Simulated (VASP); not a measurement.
# GeSe in VASP: single point with PBE+D3(BJ)

Aim: the single point of GeSe with PBE+D3(BJ).

Everything below comes from runs of VASP 6.6.1. Logs are shortened: lines on timing, memory, paths and dates and some standing lists are left out, and cuts for length are marked.

## 1. The cell of the first run

The cell holds a slab with vacuum, 8 atoms: a = 4.236 Å, b = 3.961 Å, c = 43.010 Å, α = 90.00°, β = 90.00°, γ = 90.00°.

## 2. Single point, PBE+D3(BJ)

INCAR

```
ALGO = Normal
DIPOL = 0.5 0.5 0.500
EDIFF = 1E-6
ENCUT = 410
GGA = PE
GGA_COMPAT = False
IDIPOL = 3
ISIF = 2
ISMEAR = 0
IVDW = 12
LASPH = True
LCHARG = False
LDIPOL = True
LREAL = False
LWAVE = False
NBANDS = 50
NELM = 120
NELMDL = -8
PREC = Accurate
SIGMA = 0.02
```

KPOINTS

```
k-points
0
Gamma
  6 8 1
```

POSCAR

```
GeSe
1.0
    4.2358913047      0.0000000000      0.0000000000
    0.0000000000      3.9614200320      0.0000000000
    0.0000000000      0.0000000000     43.0104271059
Ge Se
4 4
Direct
    0.0706612183      0.2500000000      0.4614068945
    0.5759101827      0.7500000000      0.4039570627
    0.0706612183      0.2500000000      0.5960311676
    0.5656422166      0.7500000000      0.5386036972
    0.4909667341      0.7500000000      0.4631886307
    0.9875896191      0.2500000000      0.4017373241
    0.4824560386      0.7500000000      0.5982775773
    0.9858541200      0.2500000000      0.5367976459
```

Potentials or basis: VASP PAW PBE potentials, release 64 (Ge_d, Se).

Started as:

```
cat potpaw_PBE.64/Ge_d/POTCAR potpaw_PBE.64/Se/POTCAR > POTCAR
mpirun -np 1 vasp_std > vasp.out
```

OUTCAR:

```text
EDIFF = 1E-6
   ENCUT = 410
   GGA = PE
   ISIF = 2
   ISMEAR = 0
   IVDW = 12
   LASPH = True
   LREAL = False
   NELM = 120
   NELMDL = -8
   PREC = Accurate
 IVDW          = 12

 ion  position               nearest neighbor table
   1  0.071  0.250  0.461-   6 2.59   5 2.66   5 2.66
   2  0.576  0.750  0.404-   5 2.57   6 2.64   6 2.64
   3  0.071  0.250  0.596-   8 2.57   7 2.64   7 2.64
   4  0.566  0.750  0.539-   7 2.59   8 2.66   8 2.66
   5  0.491  0.750  0.463-   2 2.57   1 2.66   1 2.66
   6  0.988  0.250  0.402-   1 2.59   2 2.64   2 2.64
   7  0.482  0.750  0.598-   4 2.59   3 2.64   3 2.64
   8  0.986  0.250  0.537-   3 2.57   4 2.66   4 2.66

  LATTYP: Found a simple orthorhombic cell.
 ALAT       =     3.9614200320
 B/A-ratio  =     1.0692860819
 C/A-ratio  =    10.8573255950

  Lattice vectors:

 A1 = (   0.0000000000,  -3.9614200320,   0.0000000000)
 A2 = (   4.2358913047,   0.0000000000,   0.0000000000)
 A3 = (   0.0000000000,   0.0000000000,  43.0104271059)

Analysis of symmetry for initial positions (statically):
=====================================================================
 Subroutine PRICEL returns:
 Original cell was already a primitive cell.

 Routine SETGRP: Setting up the symmetry group for a
 simple orthorhombic supercell.

 Subroutine GETGRP returns: Found  2 space group operations
 (whereof  1 operations were pure point group operations)
 out of a pool of  8 trial point group operations.

The static configuration has the point symmetry C_1 .
 The point group associated with its full space group is C_1h.

Analysis of symmetry for dynamics (positions and initial velocities):
=====================================================================
 Subroutine PRICEL returns:
 Original cell was already a primitive cell.

 Routine SETGRP: Setting up the symmetry group for a
 simple orthorhombic supercell.

 Subroutine GETGRP returns: Found  2 space group operations
 (whereof  1 operations were pure point group operations)
 out of a pool of  8 trial point group operations.

The dynamic configuration has the point symmetry C_1 .
 The point group associated with its full space group is C_1h.

 Subroutine INISYM returns: Found  2 space group operations
 (whereof  1 operations are pure point group operations),
 and found     1 'primitive' translations

----------------------------------------------------------------------------------------

                                     Primitive cell

  volume of cell :     721.7212

  direct lattice vectors                    reciprocal lattice vectors
     4.235891305  0.000000000  0.000000000     0.236077824  0.000000000  0.000000000
     0.000000000  3.961420032  0.000000000     0.000000000  0.252434731  0.000000000
     0.000000000  0.000000000 43.010427106     0.000000000  0.000000000  0.023250176

  length of vectors
     4.235891305  3.961420032 43.010427106     0.236077824  0.252434731  0.023250176

  position of ions in fractional coordinates (direct lattice)
     0.070661218  0.250000000  0.461406895
     0.575910183  0.750000000  0.403957063
     0.070661218  0.250000000  0.596031168
     0.565642217  0.750000000  0.538603697
     0.490966734  0.750000000  0.463188631
     0.987589619  0.250000000  0.401737324
     0.482456039  0.750000000  0.598277577
     0.985854120  0.250000000  0.536797646

  ion indices of the primitive-cell ions
   primitive index   ion index
                 1           1
                 2           2
                 3           3
                 4           4
                 5           5
                 6           6
                 7           7
                 8           8

----------------------------------------------------------------------------------------

 KPOINTS: k-points

Automatic generation of k-mesh.
 Grid dimensions read from file:
 generate k-points for:    6    8    1

 Generating k-lattice:

  Cartesian coordinates                     Fractional coordinates (reciprocal lattice)
     0.039346304  0.000000000  0.000000000     0.166666667  0.000000000  0.000000000
     0.000000000  0.031554341  0.000000000     0.000000000  0.125000000  0.000000000
     0.000000000  0.000000000  0.023250176     0.000000000  0.000000000  1.000000000

  Length of vectors
     0.039346304  0.031554341  0.023250176

  Shift w.r.t. Gamma in fractional coordinates (k-lattice)
     0.000000000  0.000000000  0.000000000

 Subroutine IBZKPT returns following result:
 ===========================================

 Found     20 irreducible k-points:

 Following reciprocal coordinates:
            Coordinates               Weight
  0.000000  0.000000  0.000000      1.000000
  0.166667  0.000000  0.000000      2.000000
  0.333333  0.000000  0.000000      2.000000
  0.500000  0.000000  0.000000      1.000000
  0.000000  0.125000  0.000000      2.000000
  0.166667  0.125000  0.000000      4.000000
[... 12 lines left out ...]
  0.333333  0.500000  0.000000      2.000000
  0.500000  0.500000  0.000000      1.000000
   k-points           NKPTS =     20   k-points in BZ     NKDIM =     20   number of bands    NBANDS=     50
   number of dos      NEDOS =    301   number of ions     NIONS =      8
   total plane-waves  NPLWV = 225792
   dimension x,y,z NGX =    28 NGY =   28 NGZ =  288
   dimension x,y,z NGXF=    56 NGYF=   56 NGZF=  576
   ions per type =               4   4
   NGX,Y,Z   is equivalent  to a cutoff of  10.99, 11.75, 11.13 a.u.
   NGXF,Y,Z  is equivalent  to a cutoff of  21.98, 23.50, 22.26 a.u.
 SYSTEM =  unknown system
   PREC   = accura    normal or accurate (medium, high low for compatibility)
   ISTART =      0    job   : 0-new  1-cont  2-samecut
   ICHARG =      2    charge: 1-file 2-atom 10-const
   ISPIN  =      1    spin polarized calculation?
   LNONCOLLINEAR =      F non collinear calculations
   LSORBIT =      F    spin-orbit coupling
   LASPH  =      T    aspherical Exc in radial PAW
   ENCUT  =  410.0 eV  30.13 Ry    5.49 a.u.   6.99  6.54 71.01*2*pi/ulx,y,z
   NELM   =    120;   NELMIN=  2; NELMDL= -8     # of ELM steps
   EDIFF  = 0.1E-05   stopping-criterion for ELM
   LREAL  =      F    real-space projection
   EDIFFG = 0.1E-04   stopping-criterion for IOM
   NSW    =      0    number of steps for IOM
   IBRION =     -1    ionic relax: 0-MD 1-quasi-New 2-CG
   NFREE  =      0    steps in history (QN), initial steepest desc. (CG)
   ISIF   =      2    stress and relaxation
   ISYM   =      2    0-nonsym 1-usesym 2-fastsym
   POTIM  = 0.5000    time-step for ionic-motion
   TEBEG  =    0.0;   TEEND  =   0.0 temperature during run
   PSTRESS=    0.0 pullay stress
   NELECT =      80.0000    total number of electrons
   NUPDOWN=      -1.0000    fix difference up-down
   EMIN   =  10.00;   EMAX   =-10.00  energy-range for DOS
   EFERMI =   0.00;   METHOD = LEGACY
   ISMEAR =     0;   SIGMA  =   0.02  broadening in eV -4-tet -1-fermi 0-gaus
   EFERMI_NEDOS =   21; number of points for ismear=-14 and -15
   IALGO  =     38    algorithm
   IMIX   =      4    mixing-type and parameters
     AMIX     =   0.40;   BMIX     =  1.00
     AMIX_MAG =   1.60;   BMIX_MAG =  1.00
  volume/ion in A,a.u.               =      90.22       608.80
  Fermi-wavevector in a.u.,A,eV,Ry     =   0.786409  1.486097  8.414370  0.618439
  Thomas-Fermi vector in A             =   1.890941
   LORBIT       =      0    0 simple, 1 ext, 2 COOP (PROOUT), +10 PAW based schemes
   GGA     = PE    functional components
   LHFCALC =     F    Hartree Fock is set to
   AEXX    =    0.0000 exact exchange contribution
   IVDW    =    12    specifies the selected vdW correction
   LEPSILON=     F    determine dielectric tensor
   LRPA    =     F    only Hartree local field effects (RPA)
 non-spin polarized calculation
 Gauss-broadening in eV      SIGMA  =   0.02
  energy-cutoff  :      410.00
  volume of cell :      721.72
 maximum number of plane-waves:     13664
 NGX is ok and might be reduce to    28
   NGX = 13   NGY = 13   NGZ =143

 dipolmoment           0.000000      0.000000     -0.000000 electrons x Angstroem

 number of electron      80.0000014 magnetization

 dipolmoment           0.000000      0.000000      0.000328 electrons x Angstroem

 Free energy of the ion-electron system (eV)
  ---------------------------------------------------
  ext. energy  EPLUGINS =         0.00000000
  ---------------------------------------------------
  free energy    TOTEN  =       -33.77197792 eV

  energy without entropy =      -33.77197792  energy(sigma->0) =      -33.77197792

 E-fermi :  -2.3602     XC(G=0):  -2.8630

 val. band max:       -2.4753088029   @ k =   0.3333   0.0000   0.0000
 cond. band min:      -1.1749439196   @ k =   0.0000   0.3750   0.0000
 fundamental gap:      1.3003648833
 Fermi energy:        -2.3601703008

 k-point     1 :       0.0000    0.0000    0.0000
  band No.  band energies     occupation
      1     -26.9206      2.00000
      2     -26.9201      2.00000
      3     -26.9183      2.00000
      4     -26.9179      2.00000
      5     -26.9045      2.00000
      6     -26.9020      2.00000
[... 42 lines left out ...]
     49       2.0471      0.00000
     50       2.1190      0.00000

 k-point     2 :       0.1667    0.0000    0.0000
  band No.  band energies     occupation
      1     -26.9205      2.00000
      2     -26.9204      2.00000
      3     -26.9182      2.00000
      4     -26.9182      2.00000
      5     -26.9037      2.00000
      6     -26.9013      2.00000
[... 42 lines left out ...]
     49       1.8880      0.00000
     50       2.0961      0.00000

 k-point     3 :       0.3333    0.0000    0.0000
  band No.  band energies     occupation
      1     -26.9210      2.00000
      2     -26.9202      2.00000
      3     -26.9188      2.00000
      4     -26.9179      2.00000
      5     -26.9021      2.00000
      6     -26.8997      2.00000
[... 42 lines left out ...]
     49       0.7193      0.00000
     50       0.9642      0.00000

 k-point     4 :       0.5000    0.0000    0.0000
  band No.  band energies     occupation
      1     -26.9213      2.00000
      2     -26.9201      2.00000
      3     -26.9191      2.00000
      4     -26.9178      2.00000
      5     -26.9013      2.00000
      6     -26.8990      2.00000
[... 787 lines left out ...]
 k-point    19 :       0.3333    0.5000    0.0000
  band No.  band energies     occupation
      1     -26.9257      2.00000
      2     -26.9234      2.00000
      3     -26.9149      2.00000
      4     -26.9126      2.00000
      5     -26.9020      2.00000
      6     -26.8996      2.00000
[... 42 lines left out ...]
     49       2.9269      0.00000
     50       2.9365      0.00000

 k-point    20 :       0.5000    0.5000    0.0000
  band No.  band energies     occupation
      1     -26.9263      2.00000
      2     -26.9240      2.00000
      3     -26.9148      2.00000
      4     -26.9126      2.00000
      5     -26.9014      2.00000
      6     -26.8991      2.00000
[... 42 lines left out ...]
     49       3.2982      0.00000
     50       3.3058      0.00000

------------------------ aborting loop because EDIFF is reached ----------------------------------------

 vacuum level on the upper side and lower side of the slab       (xc-potential included)        -0.116        -0.119

 Edisp (eV)   -2.28208

 E8    (eV) :    -1.0112

  FORCE on cell =-STRESS in cart. coord.  units (eV):
  Direction    XX          YY          ZZ          XY          YZ          ZX
  --------------------------------------------------------------------------------------
  -------------------------------------------------------------------------------------
  Total      -0.18219    -0.31547    -0.11214     0.00000     0.00000     0.00803
  in kB      -0.40446    -0.70032    -0.24894     0.00000     0.00000     0.01783
  external pressure =       -0.45 kB  Pullay stress =        0.00 kB

 VOLUME and BASIS-vectors are now :
 -----------------------------------------------------------------------------
  energy-cutoff  :      410.00
  volume of cell :      721.72
      direct lattice vectors                 reciprocal lattice vectors
     4.235891305  0.000000000  0.000000000     0.236077824  0.000000000  0.000000000
     0.000000000  3.961420032  0.000000000     0.000000000  0.252434731  0.000000000
     0.000000000  0.000000000 43.010427106     0.000000000  0.000000000  0.023250176

 POSITION                                       TOTAL-FORCE (eV/Angst)
 -----------------------------------------------------------------------------------
      0.29931      0.99036     19.84531        -0.007922      0.000000      0.019383
      2.43949      2.97107     17.37437        -0.012240      0.000000     -0.005499
      0.29931      0.99036     25.63556        -0.008203      0.000000      0.005189
      2.39600      2.97107     23.16558        -0.004350      0.000000     -0.019963
      2.07968      2.97107     19.92194         0.004022      0.000000      0.015859
      4.18332      0.99036     17.27889         0.012199      0.000000     -0.020031
      2.04363      2.97107     25.73217         0.011906      0.000000      0.019988
      4.17597      0.99036     23.08790         0.004587      0.000000     -0.014927
 -----------------------------------------------------------------------------------
    total drift:                                0.001555      0.000000     -0.000693

  FREE ENERGIE OF THE ION-ELECTRON SYSTEM (eV)
  ---------------------------------------------------
  free  energy   TOTEN  =       -36.0540556992 eV

  energy  without entropy=      -36.0540556992  energy(sigma->0) =      -36.05405570

 vacuum level on the upper side and lower side of the slab         2.210         2.206
```

Wall time 27 min (1 thread of AMD EPYC 7R13, shared host); peak memory 0.72 GiB.

What came out:

- Free energy: -36.0541 eV
- Largest force: 0.023 eV/Å
- Band gap on the k mesh: 1.30 eV (least direct gap 1.58 eV)
- Dispersion energy per atom: -0.285 eV

Forces on the atoms (eV/Å):
```
Ge  -0.008  0.000  0.019
Ge  -0.012  0.000 -0.005
Ge  -0.008  0.000  0.005
Ge  -0.004  0.000 -0.020
Se   0.004  0.000  0.016
Se   0.012  0.000 -0.020
Se   0.012  0.000  0.020
Se   0.005  0.000 -0.015
```

Levels at points of the mesh, in eV from the valence-band top:
```csv
k point,band 36,band 37,band 38,band 39,band 40,band 41,band 42,band 43,band 44,band 45
"(0.00, 0.00, 0.00)",-1.80,-1.77,-1.67,-0.91,-0.48,1.66,2.59,2.88,3.03,3.58
"(0.50, 0.00, 0.00)",-1.78,-0.32,-0.31,-0.16,-0.16,1.56,1.56,1.74,1.75,2.23
"(0.00, 0.50, 0.00)",-1.91,-0.77,-0.77,-0.42,-0.42,1.32,1.32,1.73,1.73,1.83
"(0.50, 0.50, 0.00)",-3.48,-2.28,-2.27,-1.20,-1.20,2.85,2.87,3.47,3.49,5.33
```
